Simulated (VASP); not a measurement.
# SnTe (I4/mmm) in VASP: notebook, part 2 of 2

VASP 6.6.1.

## Step 3: Single point, r2SCAN (uniaxial z strain +3.0%)

POSCAR reads:

```
SnTe
1.0
    0.0000000000      3.1893303454      3.2850102558
    3.1893303454      0.0000000000      3.2850102558
    3.1893303454      3.1893303454      0.0000000000
Sn Te
1 1
Direct
    0.0000000000      0.0000000000      0.0000000000
    0.5000000000      0.5000000000      0.5000000000
```

INCAR.step1 reads:

```
PREC = Accurate
ENCUT = 550
ISMEAR = -1
SIGMA = 0.02
LREAL = False
LASPH = True
NELM = 120
NBANDS = 17
GGA = PE
ALGO = Normal
EDIFF = 1E-5
LWAVE = True
LCHARG = False
GGA_COMPAT = False
```

INCAR.step2 reads:

```
PREC = Accurate
ENCUT = 550
EDIFF = 1E-6
ISMEAR = -1
SIGMA = 0.02
LREAL = False
LASPH = True
NELM = 120
ALGO = Normal
ISIF = 2
LWAVE = False
LCHARG = False
METAGGA = R2SCAN
LMIXTAU = True
NBANDS = 17
ISTART = 1
GGA_COMPAT = False
```

KPOINTS reads:

```
Automatic mesh
0
Gamma
  8 8 8
```

Potentials or basis: VASP PAW PBE potentials, release 64 (Sn_d, Te).

On the command line:

```bash
> cat potpaw_PBE.64/Sn_d/POTCAR potpaw_PBE.64/Te/POTCAR > POTCAR
> cp INCAR.step1 INCAR
> mpirun -np 1 vasp_std > vasp.out
> cp INCAR.step2 INCAR
> mpirun -np 1 vasp_std > vasp.out
```

OUTCAR:

```text
PREC = Accurate
   ENCUT = 550
   EDIFF = 1E-6
   ISMEAR = -1
   LREAL = False
   LASPH = True
   NELM = 120
   ISIF = 2
   METAGGA = R2SCAN
   ISTART = 1

 ion  position               nearest neighbor table
   1  0.000  0.000  0.000-   2 3.19   2 3.19   2 3.19   2 3.19   2 3.29   2 3.29
   2  0.500  0.500  0.500-   1 3.19   1 3.19   1 3.19   1 3.19   1 3.29   1 3.29

  LATTYP: Found a body centered tetragonal cell.
 ALAT       =     4.5103942294
 C/A-ratio  =     1.4566399693

  Lattice vectors:

 A1 = (  -3.1893303454,   0.0000000000,   3.2850102558)
 A2 = (   3.1893303454,   0.0000000000,   3.2850102558)
 A3 = (   0.0000000000,   3.1893303454,  -3.2850102558)

Analysis of symmetry for initial positions (statically):
=====================================================================
 Subroutine PRICEL returns:
 Original cell was already a primitive cell.

 Routine SETGRP: Setting up the symmetry group for a
 body centered tetragonal supercell.

 Subroutine GETGRP returns: Found 16 space group operations
 (whereof 16 operations were pure point group operations)
 out of a pool of 16 trial point group operations.

The static configuration has the point symmetry D_4h.

Analysis of symmetry for dynamics (positions and initial velocities):
=====================================================================
 Subroutine PRICEL returns:
 Original cell was already a primitive cell.

 Routine SETGRP: Setting up the symmetry group for a
 body centered tetragonal supercell.

 Subroutine GETGRP returns: Found 16 space group operations
 (whereof 16 operations were pure point group operations)
 out of a pool of 16 trial point group operations.

The dynamic configuration has the point symmetry D_4h.

 Subroutine INISYM returns: Found 16 space group operations
 (whereof 16 operations are pure point group operations),
 and found     1 'primitive' translations

----------------------------------------------------------------------------------------

                                     Primitive cell

  volume of cell :      66.8291

  direct lattice vectors                    reciprocal lattice vectors
     0.000000000  3.189330345  3.285010256    -0.156772722  0.156772722  0.152206526
     3.189330345  0.000000000  3.285010256     0.156772722 -0.156772722  0.152206526
     3.189330345  3.189330345  0.000000000     0.156772722  0.156772722 -0.152206526

  length of vectors
     4.578550036  4.578550036  4.510394229     0.268927870  0.268927870  0.268927870

  position of ions in fractional coordinates (direct lattice)
     0.000000000  0.000000000  0.000000000
     0.500000000  0.500000000  0.500000000

  ion indices of the primitive-cell ions
   primitive index   ion index
                 1           1
                 2           2

----------------------------------------------------------------------------------------

 KPOINTS: Automatic mesh

Automatic generation of k-mesh.
 Grid dimensions read from file:
 generate k-points for:    8    8    8

 Generating k-lattice:

  Cartesian coordinates                     Fractional coordinates (reciprocal lattice)
    -0.019596590  0.019596590  0.019025816     0.125000000  0.000000000  0.000000000
     0.019596590 -0.019596590  0.019025816     0.000000000  0.125000000  0.000000000
     0.019596590  0.019596590 -0.019025816     0.000000000  0.000000000  0.125000000

  Length of vectors
     0.033615984  0.033615984  0.033615984

  Shift w.r.t. Gamma in fractional coordinates (k-lattice)
     0.000000000  0.000000000  0.000000000

 Subroutine IBZKPT returns following result:
 ===========================================

 Found     59 irreducible k-points:

 Following reciprocal coordinates:
            Coordinates               Weight
  0.000000  0.000000  0.000000      1.000000
  0.125000  0.000000  0.000000      8.000000
  0.250000  0.000000  0.000000      8.000000
  0.375000 -0.000000  0.000000      8.000000
  0.500000  0.000000  0.000000      4.000000
  0.125000  0.125000  0.000000      2.000000
[... 16 lines left out ...]
  0.250000  0.000000  0.125000     16.000000
  0.375000  0.000000  0.125000     16.000000
 [... further k-points ...]
   k-points           NKPTS =     59   k-points in BZ     NKDIM =     59   number of bands    NBANDS=     17
   number of dos      NEDOS =    301   number of ions     NIONS =      2
   total plane-waves  NPLWV =  46656
   dimension x,y,z NGX =    36 NGY =   36 NGZ =   36
   dimension x,y,z NGXF=    72 NGYF=   72 NGZF=   72
   ions per type =               1   1
   NGX,Y,Z   is equivalent  to a cutoff of  13.07, 13.07, 13.27 a.u.
   NGXF,Y,Z  is equivalent  to a cutoff of  26.14, 26.14, 26.54 a.u.
 SYSTEM =  unknown system
   PREC   = accura    normal or accurate (medium, high low for compatibility)
   ISTART =      1    job   : 0-new  1-cont  2-samecut
   ICHARG =      0    charge: 1-file 2-atom 10-const
   ISPIN  =      1    spin polarized calculation?
   LNONCOLLINEAR =      F non collinear calculations
   LSORBIT =      F    spin-orbit coupling
   LASPH  =      T    aspherical Exc in radial PAW
   ENCUT  =  550.0 eV  40.42 Ry    6.36 a.u.   8.76  8.76  8.62*2*pi/ulx,y,z
   NELM   =    120;   NELMIN=  2; NELMDL=  0     # of ELM steps
   EDIFF  = 0.1E-05   stopping-criterion for ELM
   LREAL  =      F    real-space projection
[... 7 lines left out ...]
   TEBEG  =    0.0;   TEEND  =   0.0 temperature during run
   PSTRESS=    0.0 pullay stress
   NELECT =      20.0000    total number of electrons
   NUPDOWN=      -1.0000    fix difference up-down
   EMIN   =  10.00;   EMAX   =-10.00  energy-range for DOS
   EFERMI =   0.00;   METHOD = LEGACY
   ISMEAR =    -1;   SIGMA  =   0.02  broadening in eV -4-tet -1-fermi 0-gaus
   EFERMI_NEDOS =   21; number of points for ismear=-14 and -15
   IALGO  =     38    algorithm
   IMIX   =      4    mixing-type and parameters
     AMIX     =   0.40;   BMIX     =  1.00
     AMIX_MAG =   1.60;   BMIX_MAG =  1.00
  volume/ion in A,a.u.               =      33.41       225.49
  Fermi-wavevector in a.u.,A,eV,Ry     =   1.095039  2.069324 16.314887  1.199110
  Thomas-Fermi vector in A             =   2.231355
   LORBIT       =      0    0 simple, 1 ext, 2 COOP (PROOUT), +10 PAW based schemes
   METAGGA = R2SCAN    functional components
   LHFCALC =     F    Hartree Fock is set to
   AEXX    =    0.0000 exact exchange contribution
   IVDW    =     0    specifies the selected vdW correction
   LEPSILON=     F    determine dielectric tensor
   LRPA    =     F    only Hartree local field effects (RPA)
 non-spin polarized calculation
  energy-cutoff  :      550.00
  volume of cell :       66.83
 maximum number of plane-waves:      1972
   NGX = 17   NGY = 17   NGZ = 17

 number of electron      20.0000002 magnetization

 Free energy of the ion-electron system (eV)
  ---------------------------------------------------
  ext. energy  EPLUGINS =         0.00000000
  ---------------------------------------------------
  free energy    TOTEN  =       -50.66588164 eV

  energy without entropy =      -50.66582743  energy(sigma->0) =      -50.66585454

 E-fermi :   6.2249     XC(G=0):  -9.7507

 val. band max:        6.1439796266   @ k =   0.5000   0.0000   0.0000
 cond. band min:       6.3059115606   @ k =   0.5000   0.0000   0.0000
 fundamental gap:      0.1619319340
 Fermi energy:         6.2249455850

 k-point     1 :       0.0000    0.0000    0.0000
  band No.  band energies     occupation
      1     -16.5454      2.00000
      2     -16.5350      2.00000
      3     -16.5350      2.00000
      4     -16.5312      2.00000
      5     -16.5238      2.00000
      6      -6.8022      2.00000
[... 9 lines left out ...]
     16      11.3707      0.00000
     17      12.9231      0.00000

 k-point     2 :       0.1250    0.0000    0.0000
  band No.  band energies     occupation
      1     -16.5457      2.00000
      2     -16.5348      2.00000
      3     -16.5346      2.00000
      4     -16.5317      2.00000
      5     -16.5232      2.00000
      6      -6.6765      2.00000
[... 9 lines left out ...]
     16      11.6690      0.00000
     17      13.8080      0.00000
[... 421 lines left out ...]
 k-point    24 :       0.3750    0.0000    0.1250
  band No.  band energies     occupation
      1     -16.5467      2.00000
      2     -16.5368      2.00000
      3     -16.5344      2.00000
      4     -16.5306      2.00000
      5     -16.5190      2.00000
      6      -5.9164      2.00000
[... 9 lines left out ...]
     16      14.4495      0.00000
     17      15.9908      0.00000

 [... further k-points ...]

------------------------ aborting loop because EDIFF is reached ----------------------------------------

  FORCE on cell =-STRESS in cart. coord.  units (eV):
  Direction    XX          YY          ZZ          XY          YZ          ZX
  --------------------------------------------------------------------------------------
  -------------------------------------------------------------------------------------
  Total       -0.0881492     -0.0881492     -1.3285716      0.0000000     -0.0000000      0.0000000
  in kB       -2.1133097     -2.1133097    -31.8514938      0.0000000     -0.0000000      0.0000000
  external PRESSURE =     -12.0260377 kB  Pullay stress =       0.0000000 kB

 VOLUME and BASIS-vectors are now :
 -----------------------------------------------------------------------------
  energy-cutoff  :      550.00
  volume of cell :       66.83
      direct lattice vectors                 reciprocal lattice vectors
     0.000000000  3.189330345  3.285010256    -0.156772722  0.156772722  0.152206526
     3.189330345  0.000000000  3.285010256     0.156772722 -0.156772722  0.152206526
     3.189330345  3.189330345  0.000000000     0.156772722  0.156772722 -0.152206526

 POSITION                                       TOTAL-FORCE (eV/Angst)
 -----------------------------------------------------------------------------------
      0.00000      0.00000      0.00000         0.000000      0.000000     -0.000000
      3.18933      3.18933      3.28501        -0.000000     -0.000000      0.000000
 -----------------------------------------------------------------------------------
    total drift:                               -0.000000      0.000000      0.000000

  FREE ENERGIE OF THE ION-ELECTRON SYSTEM (eV)
  ---------------------------------------------------
  free  energy   TOTEN  =       -50.6658816432 eV

  energy  without entropy=      -50.6658274302  energy(sigma->0) =      -50.66585454
```

OUTCAR.step1:

```text
PREC = Accurate
   ENCUT = 550
   ISMEAR = -1
   LREAL = False
   LASPH = True
[... 701 lines left out ...]
      0.00000      0.00000      0.00000         0.000000     -0.000000     -0.000000
      3.18933      3.18933      3.28501        -0.000000      0.000000      0.000000
 -----------------------------------------------------------------------------------
    total drift:                               -0.000000      0.000000      0.000000

  FREE ENERGIE OF THE ION-ELECTRON SYSTEM (eV)
  ---------------------------------------------------
  free  energy   TOTEN  =        -7.5501215246 eV

  energy  without entropy=       -7.5497899158  energy(sigma->0) =       -7.54995572
```

It took 3.2 min on 1 thread of Intel Xeon (Emerald Rapids), shared host; peak memory 0.26 GiB.

Results:

```yaml
Free_energy: -50.6659 eV
Pressure: -1.2 GPa
Band_gap_on_the_k_mesh: 0.16 eV
```

Caveat: the cell differs from its parent crystal (uniaxial z strain +3.0%); semilocal functionals underestimate gaps, and a narrow one can read as zero; the PAW data sets were made with another functional, which shifts forces and pressure a little; spin-orbit coupling is left out, which moves the levels of the heavy elements.

## Step 4: Single point, PBE (uniaxial z strain +2.0%)

INCAR reads:

```
PREC = Accurate
ENCUT = 500
EDIFF = 1E-6
ISMEAR = -1
SIGMA = 0.02
LREAL = F
LASPH = T
NELM = 120
ALGO = Normal
ISIF = 2
LWAVE = F
LCHARG = F
GGA = PE
NBANDS = 17
GGA_COMPAT = F
```

KPOINTS reads:

```
regular mesh
0
Gamma
  8 8 8
```

POSCAR reads:

```
SnTe
1.0
    0.0000000000      3.1893303454      3.2531169524
    3.1893303454      0.0000000000      3.2531169524
    3.1893303454      3.1893303454      0.0000000000
Sn Te
1 1
Direct
    0.0000000000      0.0000000000      0.0000000000
    0.5000000000      0.5000000000      0.5000000000
```

On the command line:

```bash
> cat potpaw_PBE.64/Sn_d/POTCAR potpaw_PBE.64/Te/POTCAR > POTCAR
> mpirun -np 1 vasp_std > vasp.out
```

Run time: 1.9 min. Hardware: 1 thread of Intel Xeon 8481C, shared host; peak memory 0.24 GiB.

Results (log left out):

```yaml
Free_energy: -7.5581 eV
Pressure: -0.2 GPa
Band_gap_on_the_k_mesh: 0.05 eV
```

Stress tensor (GPa, compression positive):
```
 0.49  0.00  0.00
 0.00  0.49  0.00
 0.00  0.00 -1.56
```

Levels at points of the mesh, in eV from the valence-band top:
| k point | band 6 | band 7 | band 8 | band 9 | band 10 | band 11 | band 12 | band 13 | band 14 | band 15 |
| --- | --- | --- | --- | --- | --- | --- | --- | --- | --- | --- |
| (0.00, 0.00, 0.00) | -12.39 | -4.88 | -2.05 | -2.05 | -1.85 | 2.94 | 3.39 | 3.39 | 4.77 | 4.91 |
| (0.50, 0.00, 0.00) | -11.25 | -8.04 | -1.69 | -1.64 | 0.00 | 0.05 | 0.44 | 0.50 | 7.66 | 8.56 |
| (0.50, 0.50, 0.00) | -11.06 | -6.34 | -5.15 | -3.44 | -3.44 | 2.44 | 4.72 | 4.72 | 5.78 | 8.87 |
| (0.50, 0.00, 0.50) | -10.96 | -6.46 | -5.19 | -3.59 | -3.37 | 2.39 | 4.40 | 4.88 | 6.09 | 8.83 |

Caveat: the cell differs from its parent crystal (uniaxial z strain +2.0%); semilocal functionals underestimate gaps, and a narrow one can read as zero; spin-orbit coupling is left out, which moves the levels of the heavy elements. A k mesh can miss the band edges.

## Step 5: The runs side by side

```tsv
level	cell	cutoff (eV)	gap on the mesh (eV)	pressure (GPa)
PBE	a = 4.579, b = 4.579, c = 4.510 Å, angles 60.5, 60.5, 59.0°, 2 atoms	500	0.05	-0.5
r2SCAN	a = 4.579, b = 4.579, c = 4.510 Å, angles 60.5, 60.5, 59.0°, 2 atoms	550	0.16	-1.2
PBE	a = 4.556, b = 4.556, c = 4.510 Å, angles 60.3, 60.3, 59.3°, 2 atoms	500	0.05	-0.2
```

Alike in all rows: task single point; potentials or basis VASP PAW PBE potentials, release 64 (Sn_d, Te); no spin polarisation; k mesh 8 × 8 × 8; smearing fermi-dirac 0.02 eV.

Caveats: semilocal functionals underestimate gaps, and a narrow one can read as zero; spin-orbit coupling is left out, which moves the levels of the heavy elements; the PAW data sets were made with another functional, which shifts forces and pressure a little (at least some runs).

Absolute energies hang on the potentials; compare differences alone.
